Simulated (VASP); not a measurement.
# MoS2 (CdI2 type) (P-3m1) in VASP: further runs

Runs on MoS2 (CdI2 type). Level: PBE. Tasks: electric field gradients, single point.

All numbers are computed with VASP 6.6.1; they aren't measurements. Logs are shortened: lines on timing, memory, paths and dates and some standing lists are left out, and cuts for length are marked.

## (1) The cell of the first run

The structure is trigonal, space group P-3m1 (No. 164). The conventional cell has a = 3.192 Å, b = 3.192 Å, c = 6.884 Å, α = 90.00°, β = 90.00°, γ = 120.00°. Mo (site symmetry -3m) has 6 S at 2.43 Å and 6 Mo at 3.19 Å within 3.2 Å. Within 3.2 Å of S (site symmetry 3m) lie 3 Mo at 2.43 Å and 6 S at 3.19 Å.

## (2) Electric field gradients, PBE

Contents of INCAR:

```
SYSTEM = MoS2
PREC     = Accurate       ! precision mode
ENCUT    = 520            ! plane-wave cutoff, eV
EDIFF    = 1E-8           ! SCF threshold, eV
ISMEAR   = -1             ! smearing method
SIGMA    = 0.03           ! smearing width, eV
LREAL    = .False.        ! projectors in reciprocal space
LASPH    = .True.         ! aspherical terms in the spheres
NELM     = 100            ! most SCF steps
ALGO     = Normal         ! electronic algorithm
ISIF     = 2              ! what is computed and relaxed
LWAVE    = .False.        ! write WAVECAR
LCHARG   = .False.        ! write CHGCAR
GGA      = PE             ! functional
LEFG     = .True.       
NBANDS   = 20             ! bands
```

Contents of KPOINTS:

```
Automatic mesh
0
Gamma
  11 11 6
  0 0 0
```

Contents of POSCAR:

```
MoS2
1.0
    3.1920441918      0.0000000000      0.0000000000
   -1.5960220959      2.7643913601      0.0000000000
    0.0000000000      0.0000000000      6.8836512172
Mo S
1 2
Direct
    0.0000000000      0.0000000000      0.0000000000
    0.3333333333      0.6666666667      0.2302442752
    0.6666666667      0.3333333333      0.7697557248
```

Potentials or basis: VASP PAW PBE potentials, release 64 (Mo_sv, S).

The run is started by

```bash
cat potpaw_PBE.64/Mo_sv/POTCAR potpaw_PBE.64/S/POTCAR > POTCAR
mpirun -np 1 vasp_std > vasp.out
```

OUTCAR:

```text
SYSTEM = MoS2
   PREC = Accurate
   ENCUT = 520
   EDIFF = 1E-8
   ISMEAR = -1
   LREAL = .False.
   LASPH = .True.
   NELM = 100
   ISIF = 2
   GGA = PE

 ion  position               nearest neighbor table
   1  0.000  0.000  0.000-   2 2.43   3 2.43   2 2.43   3 2.43   3 2.43   2 2.43
   2  0.333  0.667  0.230-   1 2.43   1 2.43   1 2.43
   3  0.667  0.333  0.770-   1 2.43   1 2.43   1 2.43

  LATTYP: Found a hexagonal cell.
 ALAT       =     3.1920441918
 C/A-ratio  =     2.1565024804

  Lattice vectors:

 A1 = (   3.1920441918,   0.0000000000,   0.0000000000)
 A2 = (  -1.5960220959,   2.7643913601,   0.0000000000)
 A3 = (   0.0000000000,   0.0000000000,   6.8836512172)

Analysis of symmetry for initial positions (statically):
=====================================================================
 Subroutine PRICEL returns:
 Original cell was already a primitive cell.

 Routine SETGRP: Setting up the symmetry group for a
 hexagonal supercell.

 Subroutine GETGRP returns: Found 12 space group operations
 (whereof 12 operations were pure point group operations)
 out of a pool of 24 trial point group operations.

The static configuration has the point symmetry D_3d.

Analysis of symmetry for dynamics (positions and initial velocities):
=====================================================================
 Subroutine PRICEL returns:
 Original cell was already a primitive cell.

 Routine SETGRP: Setting up the symmetry group for a
 hexagonal supercell.

 Subroutine GETGRP returns: Found 12 space group operations
 (whereof 12 operations were pure point group operations)
 out of a pool of 24 trial point group operations.

The dynamic configuration has the point symmetry D_3d.

 Subroutine INISYM returns: Found 12 space group operations
 (whereof 12 operations are pure point group operations),
 and found     1 'primitive' translations

----------------------------------------------------------------------------------------

                                     Primitive cell

  volume of cell :      60.7417

  direct lattice vectors                    reciprocal lattice vectors
     3.192044192  0.000000000  0.000000000     0.313278871  0.180871640  0.000000000
    -1.596022096  2.764391360  0.000000000     0.000000000  0.361743281  0.000000000
     0.000000000  0.000000000  6.883651217     0.000000000  0.000000000  0.145271741

  length of vectors
     3.192044192  3.192044192  6.883651217     0.361743281  0.361743281  0.145271741

  position of ions in fractional coordinates (direct lattice)
     0.000000000  0.000000000  0.000000000
     0.333333333  0.666666667  0.230244275
     0.666666667  0.333333333  0.769755725

  ion indices of the primitive-cell ions
   primitive index   ion index
                 1           1
                 2           2
                 3           3

----------------------------------------------------------------------------------------

 KPOINTS: Automatic mesh

Automatic generation of k-mesh.
 Grid dimensions read from file:
 generate k-points for:   11   11    6

 Generating k-lattice:

  Cartesian coordinates                     Fractional coordinates (reciprocal lattice)
     0.028479897  0.016442876  0.000000000     0.090909091 -0.000000000  0.000000000
     0.000000000  0.032885753  0.000000000     0.000000000  0.090909091  0.000000000
     0.000000000  0.000000000  0.024211957     0.000000000  0.000000000  0.166666667

  Length of vectors
     0.032885753  0.032885753  0.024211957

  Shift w.r.t. Gamma in fractional coordinates (k-lattice)
     0.000000000  0.000000000  0.000000000

 Subroutine IBZKPT returns following result:
 ===========================================

 Found     84 irreducible k-points:

 Following reciprocal coordinates:
            Coordinates               Weight
  0.000000  0.000000  0.000000      1.000000
  0.090909  0.000000  0.000000      6.000000
  0.181818  0.000000  0.000000      6.000000
  0.272727  0.000000  0.000000      6.000000
  0.363636  0.000000  0.000000      6.000000
  0.454545  0.000000  0.000000      6.000000
[... 16 lines left out ...]
  0.000000  0.272727  0.166667      6.000000
  0.363636  0.000000  0.166667      6.000000
 [... further k-points ...]
   k-points           NKPTS =     84   k-points in BZ     NKDIM =     84   number of bands    NBANDS=     20
   number of dos      NEDOS =    301   number of ions     NIONS =      3
   total plane-waves  NPLWV =  31104
   dimension x,y,z NGX =    24 NGY =   24 NGZ =   54
   dimension x,y,z NGXF=    48 NGYF=   48 NGZF=  108
   ions per type =               1   2
   NGX,Y,Z   is equivalent  to a cutoff of  12.50, 12.50, 13.04 a.u.
   NGXF,Y,Z  is equivalent  to a cutoff of  25.00, 25.00, 26.08 a.u.
 SYSTEM =  MoS2
   PREC   = accura    normal or accurate (medium, high low for compatibility)
   ISTART =      0    job   : 0-new  1-cont  2-samecut
   ICHARG =      2    charge: 1-file 2-atom 10-const
   ISPIN  =      1    spin polarized calculation?
   LNONCOLLINEAR =      F non collinear calculations
   LSORBIT =      F    spin-orbit coupling
   LASPH  =      T    aspherical Exc in radial PAW
   ENCUT  =  520.0 eV  38.22 Ry    6.18 a.u.   5.94  5.94 12.80*2*pi/ulx,y,z
   NELM   =    100;   NELMIN=  2; NELMDL= -5     # of ELM steps
   EDIFF  = 0.1E-07   stopping-criterion for ELM
   LREAL  =      F    real-space projection
   EDIFFG = 0.1E-06   stopping-criterion for IOM
   NSW    =      0    number of steps for IOM
   IBRION =     -1    ionic relax: 0-MD 1-quasi-New 2-CG
   NFREE  =      0    steps in history (QN), initial steepest desc. (CG)
   ISIF   =      2    stress and relaxation
   ISYM   =      2    0-nonsym 1-usesym 2-fastsym
   POTIM  = 0.5000    time-step for ionic-motion
   TEBEG  =    0.0;   TEEND  =   0.0 temperature during run
   PSTRESS=    0.0 pullay stress
   NELECT =      26.0000    total number of electrons
   NUPDOWN=      -1.0000    fix difference up-down
   EMIN   =  10.00;   EMAX   =-10.00  energy-range for DOS
   EFERMI =   0.00;   METHOD = LEGACY
   ISMEAR =    -1;   SIGMA  =   0.03  broadening in eV -4-tet -1-fermi 0-gaus
   EFERMI_NEDOS =   21; number of points for ismear=-14 and -15
   IALGO  =     38    algorithm
   IMIX   =      4    mixing-type and parameters
     AMIX     =   0.40;   BMIX     =  1.00
     AMIX_MAG =   1.60;   BMIX_MAG =  1.00
  volume/ion in A,a.u.               =      20.25       136.64
  Fermi-wavevector in a.u.,A,eV,Ry     =   1.233778  2.331501 20.710883  1.522207
  Thomas-Fermi vector in A             =   2.368494
   LORBIT       =      0    0 simple, 1 ext, 2 COOP (PROOUT), +10 PAW based schemes
   GGA     = PE    functional components
   LHFCALC =     F    Hartree Fock is set to
   AEXX    =    0.0000 exact exchange contribution
   IVDW    =     0    specifies the selected vdW correction
   LEPSILON=     F    determine dielectric tensor
   LRPA    =     F    only Hartree local field effects (RPA)
 non-spin polarized calculation
  energy-cutoff  :      520.00
  volume of cell :       60.74
 maximum number of plane-waves:      1654
   NGX = 11   NGY = 11   NGZ = 25

 number of electron      26.0000000 magnetization

 Free energy of the ion-electron system (eV)
  ---------------------------------------------------
  ext. energy  EPLUGINS =         0.00000000
  ---------------------------------------------------
  free energy    TOTEN  =       -21.02171183 eV

  energy without entropy =      -21.01656823  energy(sigma->0) =      -21.01914003

 E-fermi :   6.2506     XC(G=0):  -9.9791

 val. band max:        6.2427274046   @ k =   0.2727   0.2727   0.5000
 cond. band min:       6.2584567819   @ k =   0.2727   0.2727   0.3333
 fundamental gap:      0.0157293774
 Fermi energy:         6.2506205875

 k-point     1 :       0.0000    0.0000    0.0000
  band No.  band energies     occupation
      1     -55.6267      2.00000
      2     -29.6687      2.00000
      3     -29.6018      2.00000
      4     -29.6018      2.00000
      5      -8.6190      2.00000
      6      -7.4023      2.00000
[... 12 lines left out ...]
     19      12.4867      0.00000
     20      15.4242      0.00000
[... 507 lines left out ...]
 k-point    24 :       0.3636    0.0000    0.1667
  band No.  band energies     occupation
      1     -55.5971      2.00000
      2     -29.8956      2.00000
      3     -29.6702      2.00000
      4     -29.6099      2.00000
      5      -7.1868      2.00000
      6      -6.7981      2.00000
[... 12 lines left out ...]
     19      12.8621      0.00000
     20      13.6509      0.00000

 [... further k-points ...]

------------------------ aborting loop because EDIFF is reached ----------------------------------------

  FORCE on cell =-STRESS in cart. coord.  units (eV):
  Direction    XX          YY          ZZ          XY          YZ          ZX
  --------------------------------------------------------------------------------------
  -------------------------------------------------------------------------------------
  Total       -0.0360729     -0.0360729     -0.0316464      0.0000000      0.0000000      0.0000000
  in kB       -0.9514913     -0.9514913     -0.8347321      0.0000000      0.0000000      0.0000000
  external PRESSURE =      -0.9125716 kB  Pullay stress =       0.0000000 kB

 VOLUME and BASIS-vectors are now :
 -----------------------------------------------------------------------------
  energy-cutoff  :      520.00
  volume of cell :       60.74
      direct lattice vectors                 reciprocal lattice vectors
     3.192044192  0.000000000  0.000000000     0.313278871  0.180871640  0.000000000
    -1.596022096  2.764391360  0.000000000     0.000000000  0.361743281  0.000000000
     0.000000000  0.000000000  6.883651217     0.000000000  0.000000000  0.145271741

 POSITION                                       TOTAL-FORCE (eV/Angst)
 -----------------------------------------------------------------------------------
      0.00000      0.00000      0.00000         0.000000      0.000000      0.000000
     -0.00000      1.84293      1.58492         0.000000      0.000000     -0.006973
      1.59602      0.92146      5.29873        -0.000000     -0.000000      0.006973
 -----------------------------------------------------------------------------------
    total drift:                                0.000000      0.000000      0.000000

  FREE ENERGIE OF THE ION-ELECTRON SYSTEM (eV)
  ---------------------------------------------------
  free  energy   TOTEN  =       -21.0217118323 eV

  energy  without entropy=      -21.0165682323  energy(sigma->0) =      -21.01914003

 Electric field gradients (V/A^2)
---------------------------------------------------------------------
 ion       V_xx      V_yy      V_zz      V_xy      V_xz      V_yz
---------------------------------------------------------------------
   1      47.042    47.041   -94.083    -0.001     0.000    -0.000
   2      24.970    24.970   -49.940     0.001     0.000    -0.000
   3      24.970    24.970   -49.940     0.001     0.000    -0.000
---------------------------------------------------------------------

 Electric field gradients after diagonalization (V/A^2)
 (convention: |V_zz| > |V_xx| > |V_yy|)
----------------------------------------------------------------------
 ion       V_xx      V_yy      V_zz     asymmetry (V_yy - V_xx)/ V_zz
----------------------------------------------------------------------
   1      47.043    47.041   -94.083       0.000
   2      24.971    24.969   -49.940       0.000
   3      24.971    24.969   -49.940       0.000
----------------------------------------------------------------------

           NMR quadrupolar parameters

 Cq : quadrupolar parameter    Cq=e*Q*V_zz/h
 eta: asymmetry parameters     (V_yy - V_xx)/ V_zz
 Q  : nuclear electric quadrupole moment in mb (millibarn)
----------------------------------------------------------------------
 ion       Cq(MHz)       eta       Q (mb)
----------------------------------------------------------------------
   1      -0.227       0.000       1.000
   2      -0.121       0.000       1.000
   3      -0.121       0.000       1.000
----------------------------------------------------------------------
```

Wall time 4.5 min (1 thread of AMD EPYC 7R13, shared host); peak memory 0.21 GiB.

Results:

- Free energy: -21.0217 eV
- Pressure: -0.1 GPa
- Largest force: 0.007 eV/Å
- Band gap on the k mesh: zero (bands 13 and 14 overlap by 0.43 eV)
- Largest electric field gradient by atom: Mo -94.1; S -49.9 V/Å²

Forces on the atoms (eV/Å):
```
Mo   0.000  0.000  0.000
S    0.000  0.000 -0.007
S    0.000  0.000  0.007
```

Electric field gradients, principal values (V/Å²):
```csv
atom,least,middle,greatest (by size)
1 Mo,47.041,47.043,-94.083
2 S,24.969,24.971,-49.940
3 S,24.969,24.971,-49.940
```

Caveat: without QUAD_EFG the Cq values of the log hold for a quadrupole moment of 1 mb, not for the nuclei; this functional lacks dispersion, which binds layers or chains, so the pressure and a relaxed spacing across them are unreliable.

[end of part 1 of 2]
